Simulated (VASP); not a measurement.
# LaO3 (ReO3 type) (Pm-3m) in VASP: further runs, part 2 of 2

VASP 6.6.1. The steps go on from the part before.

## Step 3: Single point, PBE

This run uses another cell than the first one, of 23.55 Å³/atom, 1.020 times its volume.

Input file INCAR:

```
SYSTEM = LaO3
  ALGO = Normal
  EDIFF = 1E-6
  ENCUT = 520
  GGA = PE
  ISIF = 2
  ISMEAR = -1
  LASPH = .TRUE.
  LCHARG = .FALSE.
  LREAL = .FALSE.
  LWAVE = .FALSE.
  NBANDS = 22
  NELM = 80
  PREC = Accurate
  SIGMA = 0.06122561905347299
```

Input file KPOINTS:

```
k-points
0
G
  8 8 8
  0 0 0
```

Input file POSCAR:

```
LaO3
1.0
    4.5503287170      0.0000000000      0.0000000000
    0.0000000000      4.5503287170      0.0000000000
    0.0000000000      0.0000000000      4.5503287170
La O
1 3
Direct
    0.0000000000      0.0000000000      0.0000000000
    0.5000000000      0.0000000000      0.0000000000
    0.0000000000      0.5000000000      0.0000000000
    0.0000000000      0.0000000000      0.5000000000
```

Potentials or basis: VASP PAW PBE potentials, release 64 (La, O).

On the command line:

```sh
cat potpaw_PBE.64/La/POTCAR potpaw_PBE.64/O/POTCAR > POTCAR
mpirun -np 1 vasp_std > vasp.out
```

It took 58 s on 1 thread of Intel Xeon Platinum 8259CL at 2.50GHz (Skylake/Cascade Lake), shared host; peak memory 0.25 GiB.

The run converged. Its results:

- Free energy: -23.7427 eV
- Pressure: -1.3 GPa

Levels at points of the mesh, in eV from the Fermi level:
```tsv
k point	band 10	band 11	band 12	band 13	band 14	band 15	band 16	band 17	band 18	band 19
(0.00, 0.00, 0.00)	-0.62	-0.42	-0.42	-0.42	0.48	0.48	0.48	6.26	6.52	6.58
(0.50, 0.00, 0.00)	-0.84	-0.63	-0.52	-0.52	-0.52	0.40	0.40	6.24	6.36	6.36
(0.50, 0.50, 0.00)	-1.83	-0.82	-0.82	-0.55	-0.55	0.19	0.30	6.20	6.22	6.26
(0.50, 0.50, 0.50)	-1.78	-1.78	-1.78	-1.37	0.20	0.20	0.20	6.10	6.20	6.20
```

Caveat: spin-orbit coupling is left out, which moves the levels of the heavy elements; an odd number of electrons without spin polarisation forces a metal; a magnetic or distorted state may lie lower.

## Step 4: Single point, PBE

This run uses another cell than the first one, of 24.01 Å³/atom, 1.039 times its volume.

Input file INCAR:

```
SYSTEM = LaO3
  PREC = Accurate
  ENCUT = 520
  EDIFF = 1E-6
  ISMEAR = -1
  SIGMA = 0.06122561905347299
  LREAL = .FALSE.
  LASPH = .TRUE.
  NELM = 100
  ALGO = Normal
  ISIF = 2
  LWAVE = .FALSE.
  LCHARG = .TRUE.
  GGA = PE
  LELF = .TRUE.
  LVHAR = .TRUE.
  NBANDS = 22
```

Input file KPOINTS:

```
Automatic mesh
0
G
  8 8 8
  0 0 0
```

Input file POSCAR:

```
LaO3
1.0
    4.5793124839      0.0000000000      0.0000000000
    0.0000000000      4.5793124839      0.0000000000
    0.0000000000      0.0000000000      4.5793124839
La O
1 3
Direct
    0.0000000000      0.0000000000      0.0000000000
    0.5000000000      0.0000000000      0.0000000000
    0.0000000000      0.5000000000      0.0000000000
    0.0000000000      0.0000000000      0.5000000000
```

Potentials or basis: VASP PAW PBE potentials, release 64 (La, O).

On the command line:

```sh
cat potpaw_PBE.64/La/POTCAR potpaw_PBE.64/O/POTCAR > POTCAR
mpirun -np 1 vasp_std > vasp.out
```

OUTCAR:

```text
SYSTEM = LaO3
   PREC = Accurate
   ENCUT = 520
   EDIFF = 1E-6
   ISMEAR = -1
   LREAL = .FALSE.
   LASPH = .TRUE.
   NELM = 100
   ISIF = 2
   GGA = PE

 ion  position               nearest neighbor table
   1  0.000  0.000  0.000-   2 2.29   3 2.29   4 2.29   4 2.29   3 2.29   2 2.29
   2  0.500  0.000  0.000-   1 2.29   1 2.29
   3  0.000  0.500  0.000-   1 2.29   1 2.29
   4  0.000  0.000  0.500-   1 2.29   1 2.29

  LATTYP: Found a simple cubic cell.
 ALAT       =     4.5793124839

  Lattice vectors:

 A1 = (   4.5793124839,   0.0000000000,   0.0000000000)
 A2 = (   0.0000000000,   4.5793124839,   0.0000000000)
 A3 = (   0.0000000000,   0.0000000000,   4.5793124839)

Analysis of symmetry for initial positions (statically):
=====================================================================
 Subroutine PRICEL returns:
 Original cell was already a primitive cell.

 Routine SETGRP: Setting up the symmetry group for a
 simple cubic supercell.

 Subroutine GETGRP returns: Found 48 space group operations
 (whereof 48 operations were pure point group operations)
 out of a pool of 48 trial point group operations.

The static configuration has the point symmetry O_h .

Analysis of symmetry for dynamics (positions and initial velocities):
=====================================================================
 Subroutine PRICEL returns:
 Original cell was already a primitive cell.

 Routine SETGRP: Setting up the symmetry group for a
 simple cubic supercell.

 Subroutine GETGRP returns: Found 48 space group operations
 (whereof 48 operations were pure point group operations)
 out of a pool of 48 trial point group operations.

The dynamic configuration has the point symmetry O_h .

 Subroutine INISYM returns: Found 48 space group operations
 (whereof 48 operations are pure point group operations),
 and found     1 'primitive' translations

[... 111 lines left out ...]
   EMIN   =  10.00;   EMAX   =-10.00  energy-range for DOS
   EFERMI =   0.00;   METHOD = LEGACY
   ISMEAR =    -1;   SIGMA  =   0.06  broadening in eV -4-tet -1-fermi 0-gaus
   EFERMI_NEDOS =   21; number of points for ismear=-14 and -15
   IALGO  =     38    algorithm
   IMIX   =      4    mixing-type and parameters
     AMIX     =   0.40;   BMIX     =  1.00
     AMIX_MAG =   1.60;   BMIX_MAG =  1.00
  volume/ion in A,a.u.               =      24.01       162.01
  Fermi-wavevector in a.u.,A,eV,Ry     =   1.098349  2.075580 16.413682  1.206372
  Thomas-Fermi vector in A             =   2.234725
   LORBIT       =      0    0 simple, 1 ext, 2 COOP (PROOUT), +10 PAW based schemes
   GGA     = PE    functional components
[... 5 lines left out ...]
 non-spin polarized calculation
  energy-cutoff  :      520.00
  volume of cell :       96.03
 maximum number of plane-waves:      2612
 NGX is ok and might be reduce to    36
   NGX = 17   NGY = 17   NGZ = 17

 number of electron      29.0000017 magnetization

 Free energy of the ion-electron system (eV)
  ---------------------------------------------------
  ext. energy  EPLUGINS =         0.00000000
  ---------------------------------------------------
  free energy    TOTEN  =       -23.72730584 eV

  energy without entropy =      -23.59021814  energy(sigma->0) =      -23.65876199

 E-fermi :  -1.3747     XC(G=0):  -7.3612

 val. band max:       -1.3753217512   @ k =   0.5000   0.2500   0.2500
 cond. band min:      -1.3708480010   @ k =   0.5000   0.2500   0.1250
 fundamental gap:      0.0044737501
 Fermi energy:        -1.3746648173

 k-point     1 :       0.0000    0.0000    0.0000
  band No.  band energies     occupation
      1     -30.2707      2.00000
      2     -17.0416      2.00000
      3     -17.0416      2.00000
      4     -16.6569      2.00000
      5     -14.4996      2.00000
      6     -14.4996      2.00000
[... 589 lines left out ...]
     21       5.1188      0.00000
     22       5.1477      0.00000

 [... further k-points ...]

------------------------ aborting loop because EDIFF is reached ----------------------------------------

  FORCE on cell =-STRESS in cart. coord.  units (eV):
  Direction    XX          YY          ZZ          XY          YZ          ZX
  --------------------------------------------------------------------------------------
  -------------------------------------------------------------------------------------
  Total       -0.9823836     -0.9823836     -0.9823836      0.0000000      0.0000000     -0.0000000
  in kB      -16.3904487    -16.3904487    -16.3904487      0.0000000      0.0000000     -0.0000000
  external PRESSURE =     -16.3904487 kB  Pullay stress =       0.0000000 kB

 VOLUME and BASIS-vectors are now :
 -----------------------------------------------------------------------------
  energy-cutoff  :      520.00
  volume of cell :       96.03
      direct lattice vectors                 reciprocal lattice vectors
     4.579312484  0.000000000  0.000000000     0.218373392  0.000000000  0.000000000
     0.000000000  4.579312484  0.000000000     0.000000000  0.218373392  0.000000000
     0.000000000  0.000000000  4.579312484     0.000000000  0.000000000  0.218373392

 POSITION                                       TOTAL-FORCE (eV/Angst)
 -----------------------------------------------------------------------------------
      0.00000      0.00000      0.00000         0.000000      0.000000      0.000000
      2.28966      0.00000      0.00000         0.000000      0.000000      0.000000
      0.00000      2.28966      0.00000         0.000000      0.000000      0.000000
      0.00000      0.00000      2.28966         0.000000      0.000000      0.000000
 -----------------------------------------------------------------------------------
    total drift:                                0.000000      0.000000     -0.000000

  FREE ENERGIE OF THE ION-ELECTRON SYSTEM (eV)
  ---------------------------------------------------
  free  energy   TOTEN  =       -23.7273058382 eV

  energy  without entropy=      -23.5902181385  energy(sigma->0) =      -23.65876199
```

stdout:

```text
POSCAR found type information on POSCAR LaO
 POSCAR found :  2 types and       4 ions
 scaLAPACK will be used
 LDA part: xc-table for (Slater+PW92), standard interpolation
 POSCAR, INCAR and KPOINTS ok, starting setup
 FFT: planning ... GRIDC
 FFT: planning ... GRID_SOFT
 FFT: planning ... GRID
 WAVECAR not read
 entering main loop
```

It took 56 s on 1 thread of Intel Xeon Platinum 8259CL at 2.50GHz (Skylake/Cascade Lake), shared host; peak memory 0.25 GiB.

Results:

* Free energy: -23.7273 eV
* Pressure: -1.6 GPa

Levels at points of the mesh, in eV from the Fermi level:
```csv
k point,band 11,band 12,band 13,band 14,band 15,band 16,band 17,band 18
"(0.00, 0.00, 0.00)",-0.39,-0.39,-0.39,0.44,0.44,0.44,6.24,6.50
"(0.50, 0.00, 0.00)",-0.60,-0.49,-0.48,-0.48,0.37,0.37,6.21,6.33
"(0.50, 0.50, 0.00)",-0.77,-0.77,-0.52,-0.52,0.20,0.28,6.18,6.20
"(0.50, 0.50, 0.50)",-1.71,-1.71,-1.36,0.21,0.21,0.21,6.08,6.18
```

Caveat: spin-orbit coupling is left out, which moves the levels of the heavy elements; an odd number of electrons without spin polarisation forces a metal; a magnetic or distorted state may lie lower.

## Step 5: The runs side by side

```csv
cell,gap on the mesh (eV),pressure (GPa)
"a = 4.521 Å, 4 atoms",none,-1.0
"a = 4.550 Å, 4 atoms",none,-1.3
"a = 4.579 Å, 4 atoms",none,-1.6
```

Alike in all rows: task single point; level PBE; potentials or basis VASP PAW PBE potentials, release 64 (La, O); no spin polarisation; k mesh 8 × 8 × 8; cutoff (eV) 520; smearing fermi-dirac 0.0612256 eV.

Caveats: spin-orbit coupling is left out, which moves the levels of the heavy elements; an odd number of electrons without spin polarisation forces a metal; a magnetic or distorted state may lie lower.

Absolute energies hang on the potentials; compare differences alone.
